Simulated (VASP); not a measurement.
# LiHF2: single point with PBEsol

LiHF2:

```xyz
4
Lattice="4.6837 0.0000 0.0000 3.7648 2.7863 0.0000 3.7648 1.2416 2.4944" Properties=species:S:1:pos:R:3 pbc="T T T"
Li    0.0000    0.0000    0.0000
H     6.1067    2.0140    1.2472
F     5.0478    1.6648    1.0309
F     7.1655    2.3632    1.4635
```

```json
{
  "Program": "VASP 6.6.1",
  "Task": "single point",
  "Functional": "PBEsol",
  "Potentials or basis": "VASP PAW PBE potentials, release 64 (Li_sv, H, F)",
  "Cutoff": "750 eV",
  "k mesh": "7 × 7 × 7",
  "Occupations": "gaussian, width 0.01 eV",
  "Spin": "no spin polarisation",
  "Dipole correction": "no",
  "Further INCAR settings": "ALGO = Normal; EDIFF = 1e-06; NBANDS = 17"
}
```

| Quantity | Value |
| --- | --- |
| Pressure | 1.9 GPa |
| Largest force | 0.123 eV/Å |
| Band gap on the k mesh | 8.28 eV (least direct gap 8.48 eV) |

Forces on the atoms (eV/Å):
```
Li   0.000  0.000  0.000
H    0.000  0.000  0.000
F   -0.115 -0.038 -0.023
F    0.115  0.038  0.023
```

Stress tensor (GPa, compression positive):
```
2.60 0.36 0.22
0.36 1.62 0.07
0.22 0.07 1.55
```

Levels at points of the mesh, in eV from the valence-band top:
| k point | band 6 | band 7 | band 8 | band 9 | band 10 | band 11 | band 12 | band 13 |
| --- | --- | --- | --- | --- | --- | --- | --- | --- |
| (0.00, 0.00, 0.00) | -0.40 | -0.28 | -0.20 | -0.20 | 8.28 | 13.05 | 17.08 | 18.54 |

Run time: 72 s on 1 thread of Intel Xeon 8481C (shared host), peak memory 0.25 GiB.

Caveat: the PAW data sets were made with another functional, which shifts forces and pressure a little. A k mesh can miss the band edges.
